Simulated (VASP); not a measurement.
# Mg7Se (Fm-3m) in VASP: a series of runs

The runs below take Mg7Se through relaxation of cell and atoms, single point, with PBE.

Program: VASP 6.6.1. These are calculated values, not measurements. Logs are shortened: lines on timing, memory, paths and dates and some standing lists are left out, and cuts for length are marked.

**1. The cell of the first run**

Symmetry: Fm-3m, No. 225, cubic system. Conventional cell: a = 8.948 Å, b = 8.948 Å, c = 8.948 Å, α = 90.00°, β = 90.00°, γ = 90.00°. Within 4.2 Å of Mg (site symmetry mmm) lie 10 Mg at 3.16 Å and 2 Se at 3.16 Å. Mg (site symmetry m-3m) has 12 Mg at 3.16 Å within 4.2 Å. Within 4.2 Å of Se (site symmetry m-3m) lie 12 Mg at 3.16 Å.

The cell was generated, and may not be a known phase.

**2. Relaxation of cell and atoms, PBE**

Contents of INCAR:

```
PREC = Accurate ; ENCUT = 600
EDIFF = 1E-6 ; ISMEAR = 0
SIGMA = 0.1 ; LREAL = False
LASPH = True ; NELM = 100
ALGO = Normal ; ISIF = 3
LWAVE = False ; LCHARG = False
GGA = PE ; IBRION = 2
NSW = 100 ; EDIFFG = -0.01
```

Contents of KPOINTS:

```
regular mesh
0
Gamma
  6 6 6
```

Contents of POSCAR:

```
Mg7Se
1.0
    0.0000000000      4.4739238397      4.4739238397
    4.4739238397      0.0000000000      4.4739238397
    4.4739238397      4.4739238397      0.0000000000
Mg Se
7 1
Direct
    0.0000000000      0.0000000000      0.5000000000
    0.5000000000      0.0000000000      0.5000000000
    0.0000000000      0.5000000000      0.5000000000
    0.5000000000      0.5000000000      0.0000000000
    0.0000000000      0.5000000000      0.0000000000
    0.5000000000      0.0000000000      0.0000000000
    0.5000000000      0.5000000000      0.5000000000
    0.0000000000      0.0000000000      0.0000000000
```

Potentials or basis: VASP PAW PBE potentials, release 64 (Mg, Se).

The run is started by

```console
cat potpaw_PBE.64/Mg/POTCAR potpaw_PBE.64/Se/POTCAR > POTCAR
mpirun -np 1 vasp_std > vasp.out
```

OUTCAR:

```text
PREC = Accurate
   ENCUT = 600
   EDIFF = 1E-6
   ISMEAR = 0
   LREAL = False
   LASPH = True
   NELM = 100
   ISIF = 3
   GGA = PE
   IBRION = 2
   NSW = 100
   EDIFFG = -0.01

 ion  position               nearest neighbor table
   1  0.000  0.000  0.500-   2 3.16   3 3.16   8 3.16   5 3.16   6 3.16   8 3.16   3 3.16   5 3.16
                             7 3.16   2 3.16   6 3.16   7 3.16
   2  0.500  0.000  0.500-   1 3.16   6 3.16   7 3.16   4 3.16   6 3.16   8 3.16   3 3.16   4 3.16
                             7 3.16   1 3.16   3 3.16   8 3.16
   3  0.000  0.500  0.500-   1 3.16   5 3.16   7 3.16   4 3.16   5 3.16   8 3.16   1 3.16   2 3.16
                             8 3.16   2 3.16   4 3.16   7 3.16
   4  0.500  0.500  0.000-   5 3.16   6 3.16   7 3.16   2 3.16   3 3.16   7 3.16   2 3.16   6 3.16
                             8 3.16   3 3.16   5 3.16   8 3.16
   5  0.000  0.500  0.000-   3 3.16   4 3.16   8 3.16   1 3.16   3 3.16   7 3.16   1 3.16   6 3.16
                             8 3.16   4 3.16   6 3.16   7 3.16
   6  0.500  0.000  0.000-   2 3.16   4 3.16   8 3.16   1 3.16   2 3.16   7 3.16   4 3.16   5 3.16
                             7 3.16   1 3.16   5 3.16   8 3.16
   7  0.500  0.500  0.500-   2 3.16   3 3.16   4 3.16   4 3.16   5 3.16   6 3.16   1 3.16   2 3.16
                             6 3.16   1 3.16   3 3.16   5 3.16
   8  0.000  0.000  0.000-   1 3.16   5 3.16   6 3.16   1 3.16   2 3.16   3 3.16   3 3.16   4 3.16
                             5 3.16   2 3.16   4 3.16   6 3.16

  LATTYP: Found a face centered cubic cell.
 ALAT       =     8.9478476794

  Lattice vectors:

 A1 = (   0.0000000000,   4.4739238397,   4.4739238397)
 A2 = (   4.4739238397,   0.0000000000,   4.4739238397)
 A3 = (   4.4739238397,   4.4739238397,   0.0000000000)

Analysis of symmetry for initial positions (statically):
=====================================================================
 Subroutine PRICEL returns:
 Original cell was already a primitive cell.

 Routine SETGRP: Setting up the symmetry group for a
 face centered cubic supercell.

 Subroutine GETGRP returns: Found 48 space group operations
 (whereof 48 operations were pure point group operations)
 out of a pool of 48 trial point group operations.

The static configuration has the point symmetry O_h .

Analysis of symmetry for dynamics (positions and initial velocities):
=====================================================================
 Subroutine PRICEL returns:
 Original cell was already a primitive cell.

 Routine SETGRP: Setting up the symmetry group for a
 face centered cubic supercell.

 Subroutine GETGRP returns: Found 48 space group operations
 (whereof 48 operations were pure point group operations)
 out of a pool of 48 trial point group operations.

The dynamic configuration has the point symmetry O_h .
[... 184 lines left out ...]
    total drift:                               -0.000000      0.000000      0.000000

  FREE ENERGIE OF THE ION-ELECTRON SYSTEM (eV)
  ---------------------------------------------------
  free  energy   TOTEN  =       -15.3145183089 eV

  energy  without entropy=      -15.2983291869  energy(sigma->0) =      -15.30642375

--------------------------------------- Ionic step        2  -------------------------------------------

 number of electron      20.0000000 magnetization

 Free energy of the ion-electron system (eV)
  ---------------------------------------------------
  ext. energy  EPLUGINS =         0.00000000
  ---------------------------------------------------
  free energy    TOTEN  =       -15.31531334 eV

  energy without entropy =      -15.29908440  energy(sigma->0) =      -15.30719887

 E-fermi :   3.0581     XC(G=0):  -8.7502

 val. band max:        3.0289476328   @ k =   0.1667   0.1667   0.0000
 cond. band min:       3.0774352903   @ k =   0.5000   0.0000   0.0000
 fundamental gap:      0.0484876574
 Fermi energy:         3.0580562219

 k-point     1 :       0.0000    0.0000    0.0000
  band No.  band energies     occupation
      1     -10.1356      2.00000
      2      -2.8995      2.00000
      3      -0.9265      2.00000
      4      -0.9265      2.00000
      5      -0.9265      2.00000
      6       1.3307      2.00000
      7       1.8026      2.00000
      8       1.8026      2.00000
      9       1.8026      2.00000
     10       2.3167      2.00000
     11       2.3167      2.00000
     12       2.3167      2.00000
     13       3.2398      0.01018
     14       3.9139      0.00000
[... 257 lines left out ...]
      2      -2.5014      2.00000
      3      -1.9990      2.00000
      4      -1.9633      2.00000
      5      -0.4872      2.00000
      6       0.4126      2.00000
      7       0.9544      2.00000
      8       1.2549      2.00000
      9       2.4942      2.00000
     10       3.3789      0.00001
     11       3.5658      0.00000
     12       4.7288      0.00000
     13       5.2981      0.00000
     14       5.5212      0.00000
     15       5.7813      0.00000

------------------------ aborting loop because EDIFF is reached ----------------------------------------

  FORCE on cell =-STRESS in cart. coord.  units (eV):
  Direction    XX          YY          ZZ          XY          YZ          ZX
  --------------------------------------------------------------------------------------
  -------------------------------------------------------------------------------------
  Total       -0.0573131     -0.0573131     -0.0573131      0.0000000      0.0000000     -0.0000000
  in kB       -0.5151879     -0.5151879     -0.5151879      0.0000000      0.0000000     -0.0000000
  external PRESSURE =      -0.5151879 kB  Pullay stress =       0.0000000 kB

 VOLUME and BASIS-vectors are now :
 -----------------------------------------------------------------------------
  energy-cutoff  :      600.00
  volume of cell :      178.24
      direct lattice vectors                 reciprocal lattice vectors
     0.000000000  4.466728792  4.466728792    -0.111938742  0.111938742  0.111938742
     4.466728792  0.000000000  4.466728792     0.111938742 -0.111938742  0.111938742
     4.466728792  4.466728792 -0.000000000     0.111938742  0.111938742 -0.111938742

 POSITION                                       TOTAL-FORCE (eV/Angst)
 -----------------------------------------------------------------------------------
      2.23336      2.23336     -0.00000         0.000000      0.000000      0.000000
      2.23336      4.46673      2.23336        -0.000000     -0.000000      0.000000
      4.46673      2.23336      2.23336         0.000000      0.000000     -0.000000
      6.70009      6.70009      4.46673         0.000000     -0.000000     -0.000000
      2.23336      0.00000      2.23336        -0.000000      0.000000     -0.000000
      0.00000      2.23336      2.23336        -0.000000      0.000000     -0.000000
      4.46673      4.46673      4.46673         0.000000     -0.000000     -0.000000
      4.46673      4.46673      8.93346        -0.000000     -0.000000     -0.000000
 -----------------------------------------------------------------------------------
    total drift:                                0.000000      0.000000      0.000000

  FREE ENERGIE OF THE ION-ELECTRON SYSTEM (eV)
  ---------------------------------------------------
  free  energy   TOTEN  =       -15.3153133385 eV

  energy  without entropy=      -15.2990843994  energy(sigma->0) =      -15.30719887

 reached required accuracy - stopping structural energy minimisation
```

Run time: 2.8 min. Hardware: 1 thread of Intel Xeon Platinum 8259CL at 2.50GHz (Skylake/Cascade Lake), shared host; peak memory 0.43 GiB.

What came out:

```yaml
Free_energy: -15.3153 eV
Relaxed_volume: 22.28 Å³/atom
Relaxed_cell: a = 6.317 Å, b = 6.317 Å, c = 6.317 Å, α = 60.00°, β = 60.00°, γ = 60.00°
Space_group_after_relaxing_to_0.1_Å: Fm-3m (No. 225)
Energy_gained_by_relaxing: 0.1 meV/atom
Ionic_steps: 2
Pressure_after_relaxing: -0.1 GPa
Band_gap_on_the_k_mesh: zero (bands 10 and 11 overlap by 1.39 eV)
```

The path:
```
step  energy change (eV)  largest force (eV/Å)  pressure (GPa)  volume (Å³)
   1              0.0000                0.0000           -0.24       179.10
   2             -0.0008                0.0000           -0.05       178.24
```

Final structure:
```
Mg Se
1.0
     0.00000    4.46673    4.46673
     4.46673    0.00000    4.46673
     4.46673    4.46673    0.00000
Mg Se
7 1
Direct
  0.00000 0.00000 0.50000
  0.50000 0.00000 0.50000
  0.00000 0.50000 0.50000
  0.50000 0.50000 0.00000
  0.00000 0.50000 0.00000
  0.50000 0.00000 0.00000
  0.50000 0.50000 0.50000
  0.00000 0.00000 0.00000
```

(Continued in part 2 of 2.)

The gap in the log of VASP goes by the Fermi energy; the results here count the filled bands.